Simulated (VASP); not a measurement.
# NaHF2 (P1) in VASP: a series of runs

The runs below take NaHF2 through single point, with PBEsol.

Everything below comes from runs of VASP 6.6.1. Logs are shortened: lines on timing, memory, paths and dates and some standing lists are left out, and cuts for length are marked.

## Step 1: The cell of the first run

The typed cell holds 16 atoms: a = 6.120 Å, b = 6.120 Å, c = 6.120 Å, α = 68.79°, β = 68.79°, γ = 68.79°.

## Step 2: Single point, PBEsol (dynamics (nvt langevin) at 200 K, volume x 1.0, from the last frame before)

INCAR reads:

```
SYSTEM = NaHF2
PREC = Accurate ; ENCUT = 520
EDIFF = 1E-6 ; ISMEAR = -1
SIGMA = 0.02 ; LREAL = Auto
LASPH = .True. ; NELM = 100
ALGO = Normal ; ISIF = 2
LWAVE = .False. ; LCHARG = .False.
GGA = PS ; NBANDS = 58
```

KPOINTS reads:

```
regular mesh
0
Gamma
  3 3 3
  0 0 0
```

POSCAR reads:

```
NaHF2
1.0
   -3.4568904342      1.9958366228     -4.6388706988
    3.4568904342      1.9958366228     -4.6388706988
    0.0000000000     -3.9916732455     -4.6388706988
Na H F
4 4 8
Direct
    0.5070390009     -0.0082807739      0.5127463621
   -0.0021338672      0.4782015764      0.5027431469
    0.4856117604      0.5052800146      0.0059967568
    0.0004627768      0.0137391594     -0.0029507064
    0.0088348980      0.5136935370     -0.0048319619
    0.5157104341     -0.0200355015      0.0112437018
   -0.0102047648     -0.0227654753      0.5272670526
    0.5313504842      0.5060115267      0.4739862148
    0.1051266334      0.5889854747      0.0652371449
    0.5816776553      0.0809620461      0.0972771467
    0.0619293351      0.0730856042      0.5943153697
    0.5813361215      0.6065026698      0.5720375946
    0.8963501171      0.4366560568      0.9415969968
    0.4364793768      0.9094127923      0.9163886061
    0.9228191684      0.8949553984      0.4163980742
    0.4414438385      0.4041927302      0.4249319344
```

Potentials or basis: VASP PAW PBE potentials, release 64 (Na_pv, H, F).

On the command line:

```console
cat potpaw_PBE.64/Na_pv/POTCAR potpaw_PBE.64/H/POTCAR potpaw_PBE.64/F/POTCAR > POTCAR
mpirun -np 1 vasp_std > vasp.out
```

OUTCAR:

```text
SYSTEM = NaHF2
   PREC = Accurate
   ENCUT = 520
   EDIFF = 1E-6
   ISMEAR = -1
   LREAL = Auto
   LASPH = .True.
   NELM = 100
   ISIF = 2
   GGA = PS

 ion  position               nearest neighbor table
   1  0.507  0.992  0.513-  12 2.15  14 2.24  15 2.29  16 2.29  10 2.30
   2  0.998  0.478  0.503-  11 2.25  12 2.30  15 2.31
   3  0.486  0.505  0.006-   9 2.12  14 2.26  13 2.30  10 2.34  16 2.35
   4  0.000  0.014  0.997-  11 2.26  15 2.31  10 2.32
   5  0.009  0.514  0.995-   9 1.13  13 1.15
   6  0.516  0.980  0.011-  14 1.14  10 1.18
   7  0.990  0.977  0.527-  11 1.10  15 1.22
   8  0.531  0.506  0.474-  16 1.13  12 1.17
   9  0.105  0.589  0.065-   5 1.13   3 2.12
  10  0.582  0.081  0.097-   6 1.18   1 2.30   4 2.32   3 2.34
  11  0.062  0.073  0.594-   7 1.10   2 2.25   4 2.26
  12  0.581  0.607  0.572-   8 1.17   1 2.15   2 2.30
  13  0.896  0.437  0.942-   5 1.15   3 2.30
  14  0.436  0.909  0.916-   6 1.14   1 2.24   3 2.26
  15  0.923  0.895  0.416-   7 1.22   1 2.29   2 2.31   4 2.31
  16  0.441  0.404  0.425-   8 1.13   1 2.29   3 2.35

  LATTYP: Found a trigonal (rhomboedric) cell.
 ALAT       =     6.1198510324
 COS(alpha) =     0.3618547753

  Lattice vectors:

 A1 = (  -3.4568904342,   1.9958366228,  -4.6388706988)
 A2 = (   3.4568904342,   1.9958366228,  -4.6388706988)
 A3 = (   0.0000000000,  -3.9916732455,  -4.6388706988)

Analysis of symmetry for initial positions (statically):
=====================================================================
 Subroutine PRICEL returns:
 Original cell was already a primitive cell.

 Routine SETGRP: Setting up the symmetry group for a
 trigonal (rhombohedral) supercell.

 Subroutine GETGRP returns: Found  1 space group operations
 (whereof  1 operations were pure point group operations)
 out of a pool of 12 trial point group operations.

The static configuration has the point symmetry C_1 .

Analysis of symmetry for dynamics (positions and initial velocities):
=====================================================================
 Subroutine PRICEL returns:
 Original cell was already a primitive cell.

 Routine SETGRP: Setting up the symmetry group for a
 trigonal (rhombohedral) supercell.

 Subroutine GETGRP returns: Found  1 space group operations
 (whereof  1 operations were pure point group operations)
 out of a pool of 12 trial point group operations.

The dynamic configuration has the point symmetry C_1 .

 Subroutine INISYM returns: Found  1 space group operations
 (whereof  1 operations are pure point group operations),
 and found     1 'primitive' translations

----------------------------------------------------------------------------------------

                                     Primitive cell

  volume of cell :     192.0322

  direct lattice vectors                    reciprocal lattice vectors
    -3.456890434  1.995836623 -4.638870699    -0.144638660  0.083507169 -0.071856569
     3.456890434  1.995836623 -4.638870699     0.144638660  0.083507169 -0.071856569
     0.000000000 -3.991673245 -4.638870699     0.000000000 -0.167014339 -0.071856569

  length of vectors
     6.119851032  6.119851032  6.119851032     0.181816269  0.181816269  0.181816269

  position of ions in fractional coordinates (direct lattice)
     0.507039001  0.991719226  0.512746362
     0.997866133  0.478201576  0.502743147
     0.485611760  0.505280015  0.005996757
     0.000462777  0.013739159  0.997049294
     0.008834898  0.513693537  0.995168038
     0.515710434  0.979964499  0.011243702
[... 8 lines left out ...]
     0.922819168  0.894955398  0.416398074
     0.441443838  0.404192730  0.424931934

  ion indices of the primitive-cell ions
   primitive index   ion index
                 1           1
                 2           2
                 3           3
                 4           4
                 5           5
                 6           6
[... 8 lines left out ...]
                15          15
                16          16

----------------------------------------------------------------------------------------

 KPOINTS: regular mesh

Automatic generation of k-mesh.
 Grid dimensions read from file:
 generate k-points for:    3    3    3

 Generating k-lattice:

  Cartesian coordinates                     Fractional coordinates (reciprocal lattice)
    -0.048212887  0.027835723 -0.023952190     0.333333333  0.000000000  0.000000000
     0.048212887  0.027835723 -0.023952190     0.000000000  0.333333333  0.000000000
     0.000000000 -0.055671446 -0.023952190     0.000000000  0.000000000  0.333333333

  Length of vectors
     0.060605423  0.060605423  0.060605423

  Shift w.r.t. Gamma in fractional coordinates (k-lattice)
     0.000000000  0.000000000  0.000000000

 Subroutine IBZKPT returns following result:
 ===========================================

 Found     14 irreducible k-points:

 Following reciprocal coordinates:
            Coordinates               Weight
  0.000000  0.000000  0.000000      1.000000
  0.333333 -0.000000  0.000000      2.000000
 -0.000000  0.333333  0.000000      2.000000
  0.000000  0.000000  0.333333      2.000000
  0.333333  0.333333  0.000000      2.000000
 -0.333333  0.000000 -0.333333      2.000000
 -0.000000  0.333333  0.333333      2.000000
 -0.333333  0.333333  0.000000      2.000000
  0.333333  0.000000 -0.333333      2.000000
 -0.000000 -0.333333  0.333333      2.000000
  0.333333  0.333333  0.333333      2.000000
 -0.333333  0.333333  0.333333      2.000000
  0.333333 -0.333333  0.333333      2.000000
  0.333333  0.333333 -0.333333      2.000000
   k-points           NKPTS =     14   k-points in BZ     NKDIM =     14   number of bands    NBANDS=     58
   number of dos      NEDOS =    301   number of ions     NIONS =     16
   total plane-waves  NPLWV = 110592
   dimension x,y,z NGX =    48 NGY =   48 NGZ =   48
   dimension x,y,z NGXF=    96 NGYF=   96 NGZF=   96
   ions per type =               4   4   8
   NGX,Y,Z   is equivalent  to a cutoff of  13.04, 13.04, 13.04 a.u.
   NGXF,Y,Z  is equivalent  to a cutoff of  26.08, 26.08, 26.08 a.u.
 SYSTEM =  NaHF2
   PREC   = accura    normal or accurate (medium, high low for compatibility)
   ISTART =      0    job   : 0-new  1-cont  2-samecut
   ICHARG =      2    charge: 1-file 2-atom 10-const
   ISPIN  =      1    spin polarized calculation?
   LNONCOLLINEAR =      F non collinear calculations
   LSORBIT =      F    spin-orbit coupling
   LASPH  =      T    aspherical Exc in radial PAW
   ENCUT  =  520.0 eV  38.22 Ry    6.18 a.u.  11.38 11.38 11.38*2*pi/ulx,y,z
   NELM   =    100;   NELMIN=  2; NELMDL= -5     # of ELM steps
   EDIFF  = 0.1E-05   stopping-criterion for ELM
   LREAL  =      T    real-space projection
   EDIFFG = 0.1E-04   stopping-criterion for IOM
   NSW    =      0    number of steps for IOM
   IBRION =     -1    ionic relax: 0-MD 1-quasi-New 2-CG
   NFREE  =      0    steps in history (QN), initial steepest desc. (CG)
   ISIF   =      2    stress and relaxation
   ISYM   =      2    0-nonsym 1-usesym 2-fastsym
   POTIM  = 0.5000    time-step for ionic-motion
   TEBEG  =    0.0;   TEEND  =   0.0 temperature during run
   PSTRESS=    0.0 pullay stress
   NELECT =      88.0000    total number of electrons
   NUPDOWN=      -1.0000    fix difference up-down
   EMIN   =  10.00;   EMAX   =-10.00  energy-range for DOS
   EFERMI =   0.00;   METHOD = LEGACY
   ISMEAR =    -1;   SIGMA  =   0.02  broadening in eV -4-tet -1-fermi 0-gaus
   EFERMI_NEDOS =   21; number of points for ismear=-14 and -15
   IALGO  =     38    algorithm
   IMIX   =      4    mixing-type and parameters
     AMIX     =   0.40;   BMIX     =  1.00
     AMIX_MAG =   1.60;   BMIX_MAG =  1.00
  volume/ion in A,a.u.               =      12.00        80.99
  Fermi-wavevector in a.u.,A,eV,Ry     =   1.262150  2.385118 21.674393  1.593023
  Thomas-Fermi vector in A             =   2.395573
   LORBIT       =      0    0 simple, 1 ext, 2 COOP (PROOUT), +10 PAW based schemes
   GGA     = PS    functional components
   LHFCALC =     F    Hartree Fock is set to
   AEXX    =    0.0000 exact exchange contribution
   IVDW    =     0    specifies the selected vdW correction
   LEPSILON=     F    determine dielectric tensor
   LRPA    =     F    only Hartree local field effects (RPA)
 non-spin polarized calculation
  energy-cutoff  :      520.00
  volume of cell :      192.03
 maximum number of plane-waves:      5195
 NGX is ok and might be reduce to    48
   NGX = 23   NGY = 23   NGZ = 23

 number of electron      87.9999996 magnetization

 Free energy of the ion-electron system (eV)
  ---------------------------------------------------
  ext. energy  EPLUGINS =         0.00000000
  ---------------------------------------------------
  free energy    TOTEN  =       -70.45428776 eV

  energy without entropy =      -70.45428776  energy(sigma->0) =      -70.45428776

 E-fermi :  -3.2514     XC(G=0):  -8.1788

 val. band max:       -3.8069004728   @ k =   0.3333  -0.3333   0.3333
 cond. band min:       2.8610518068   @ k =   0.0000   0.0000   0.0000
 fundamental gap:      6.6679522795
 Fermi energy:        -3.2514319789

 k-point     1 :       0.0000    0.0000    0.0000
  band No.  band energies     occupation
      1     -24.4963      2.00000
      2     -24.3181      2.00000
      3     -24.1590      2.00000
      4     -24.0987      2.00000
      5     -23.3476      2.00000
      6     -23.3192      2.00000
[... 48 lines left out ...]
     55       9.4781      0.00000
     56       9.8397      0.00000

 k-point     2 :       0.3333   -0.0000    0.0000
  band No.  band energies     occupation
      1     -24.5027      2.00000
      2     -24.3505      2.00000
      3     -24.2004      2.00000
      4     -24.1226      2.00000
      5     -23.2685      2.00000
      6     -23.2580      2.00000
[... 48 lines left out ...]
     55      10.0949      0.00000
     56      10.2091      0.00000
[... 647 lines left out ...]
     55      10.5975      0.00000
     56      11.2464      0.00000

 k-point    14 :       0.3333    0.3333   -0.3333
  band No.  band energies     occupation
      1     -24.5388      2.00000
      2     -24.3900      2.00000
      3     -24.2433      2.00000
      4     -24.2061      2.00000
      5     -23.1884      2.00000
      6     -23.1043      2.00000
[... 48 lines left out ...]
     55      10.6936      0.00000
     56      11.2668      0.00000
 [bands above 56 left out]

------------------------ aborting loop because EDIFF is reached ----------------------------------------

  FORCE on cell =-STRESS in cart. coord.  units (eV):
  Direction    XX          YY          ZZ          XY          YZ          ZX
  --------------------------------------------------------------------------------------
  -------------------------------------------------------------------------------------
  Total        0.3211244     -0.2442436     -0.8669220      0.1502301     -0.5761991     -0.0066714
  in kB        2.6792284     -2.0377913     -7.2329670      1.2534110     -4.8073866     -0.0556611
  external PRESSURE =      -2.1971766 kB  Pullay stress =       0.0000000 kB

 VOLUME and BASIS-vectors are now :
 -----------------------------------------------------------------------------
  energy-cutoff  :      520.00
  volume of cell :      192.03
      direct lattice vectors                 reciprocal lattice vectors
    -3.456890434  1.995836623 -4.638870699    -0.144638660  0.083507169 -0.071856569
     3.456890434  1.995836623 -4.638870699     0.144638660  0.083507169 -0.071856569
     0.000000000 -3.991673245 -4.638870699     0.000000000 -0.167014339 -0.071856569

 POSITION                                       TOTAL-FORCE (eV/Angst)
 -----------------------------------------------------------------------------------
      1.67549      0.94456     -9.33111         0.135420      0.282945     -0.056255
     -1.79642      0.93920     -9.17945         0.218241      0.191254     -0.261439
      0.06799      1.95372     -4.62444        -0.492874      0.194347     -0.172832
      0.04590     -3.95155     -4.69106        -0.041685     -0.309801     -0.142372
      1.74524     -2.92950     -7.04040         0.157680     -0.209089      0.198812
      1.60488      2.94024     -6.99040         0.384938      0.159492     -0.234388
[... 8 lines left out ...]
     -0.09632      1.96586    -10.36404        -0.049380     -0.210703     -0.559016
     -0.12877     -0.00844     -5.89400         0.020733      0.220966      0.225360
 -----------------------------------------------------------------------------------
    total drift:                                0.005739      0.004578     -0.000008

  FREE ENERGIE OF THE ION-ELECTRON SYSTEM (eV)
  ---------------------------------------------------
  free  energy   TOTEN  =       -70.4542877605 eV

  energy  without entropy=      -70.4542877605  energy(sigma->0) =      -70.45428776
```

It took 4.4 min on 1 thread of AMD EPYC 9R45 (Zen 5), shared host; peak memory 0.32 GiB.

What came out:

| Property | Result |
| --- | --- |
| Free energy | -70.4543 eV |
| Pressure | -0.2 GPa |
| Largest force | 0.920 eV/Å |
| Band gap on the k mesh | 6.67 eV, indirect (least direct gap 6.70 eV) |

Forces on the atoms (eV/Å):
```
Na   0.135  0.283 -0.056
Na   0.218  0.191 -0.261
Na  -0.493  0.194 -0.173
Na  -0.042 -0.310 -0.142
H    0.158 -0.209  0.199
H    0.385  0.159 -0.234
H   -0.021  0.517  0.760
H    0.390 -0.713 -0.067
F    0.247 -0.180 -0.157
F   -0.160  0.038  0.429
F   -0.066 -0.125 -0.429
F   -0.527  0.072  0.287
F   -0.274  0.247  0.389
F    0.077 -0.176 -0.211
F   -0.049 -0.211 -0.559
F    0.021  0.221  0.225
```

Stress tensor (GPa, compression positive):
```
 0.27  0.13 -0.01
 0.13 -0.20 -0.48
-0.01 -0.48 -0.72
```

Caveat: the PAW data sets were made with another functional, which shifts forces and pressure a little. A k mesh can miss the band edges.

## Step 3: Single point, PBEsol (dynamics (nvt langevin) at 200 K, volume x 1.0, from the last frame before)

INCAR reads:

```
  ALGO = Normal
  EDIFF = 1E-6
  ENCUT = 520
  GGA = PS
  ISIF = 2
  ISMEAR = -1
  LASPH = T
  LCHARG = T
  LELF = T
  LREAL = Auto
  LVHAR = T
  LWAVE = F
  NBANDS = 58
  NELM = 100
  PREC = Accurate
  SIGMA = 0.02
```

KPOINTS reads:

```
k-points
0
Gamma
  3 3 3
```

POSCAR reads:

```
NaHF2
1.0
   -3.4568904342      1.9958366228     -4.6388706988
    3.4568904342      1.9958366228     -4.6388706988
    0.0000000000     -3.9916732455     -4.6388706988
Na H F
4 4 8
Direct
    0.5021775563     -0.0037777331      0.5081031175
   -0.0084261908      0.4827872371      0.4947011008
    0.4945725382      0.5106132548      0.0068842354
    0.0125326768      0.0024577263      0.0139463809
    0.0010675469      0.5066696286      0.0156033437
    0.5253909259     -0.0028835551     -0.0048740597
    0.0165201681     -0.0398634529      0.4978447621
    0.4987103041      0.4981595201      0.5064999510
    0.1084583034      0.5926906018      0.0682036445
    0.5757477296      0.0832120151      0.1011189962
    0.0754008964      0.0751208760      0.6001307519
    0.5909390696      0.6039666737      0.5794616695
    0.8977764743      0.4316483077      0.9447420756
    0.4347257214      0.8995547435      0.9233698728
    0.9329900941      0.8777977171      0.4170904098
    0.4370087504      0.4035772598      0.4260752920
```

Potentials or basis: VASP PAW PBE potentials, release 64 (Na_pv, H, F).

On the command line:

```console
cat potpaw_PBE.64/Na_pv/POTCAR potpaw_PBE.64/H/POTCAR potpaw_PBE.64/F/POTCAR > POTCAR
mpirun -np 1 vasp_std > vasp.out
```

Wall time 4.9 min (1 thread of AMD EPYC 9R45 (Zen 5), shared host); peak memory 0.32 GiB.

The run converged. Its results:

| Item | Value |
| --- | --- |
| Free energy | -70.3342 eV |
| Pressure | -1.5 GPa |
| Largest force | 1.732 eV/Å |
| Band gap on the k mesh | 6.68 eV, indirect (least direct gap 6.72 eV) |

Forces on the atoms (eV/Å):
```
Na   0.071 -0.075 -0.034
Na  -0.186 -0.111 -0.128
Na  -0.448  0.116  0.012
Na   0.122  0.228  0.149
H    0.119  0.334  0.255
H    0.227 -0.630  0.142
H    0.476 -0.265 -0.038
H   -0.122  0.270 -0.362
F    0.173 -0.489  0.502
F   -0.188  0.483  0.498
F   -0.351  0.193  1.278
F   -0.142 -0.400  1.173
F   -0.373  0.014 -0.373
F    0.296  0.400 -0.899
F    0.056  0.117 -1.727
F    0.269 -0.185 -0.449
```

Stress tensor (GPa, compression positive):
```
 0.84  0.30 -0.07
 0.30  0.38 -0.38
-0.07 -0.38 -5.75
```

Levels at points of the mesh, in eV from the valence-band top:
```csv
k point,band 42,band 43,band 44,band 45,band 46,band 47
"(0.00, 0.00, 0.00)",-0.12,-0.09,-0.04,6.68,11.41,11.60
```

Caveat: the PAW data sets were made with another functional, which shifts forces and pressure a little. A k mesh can miss the band edges.
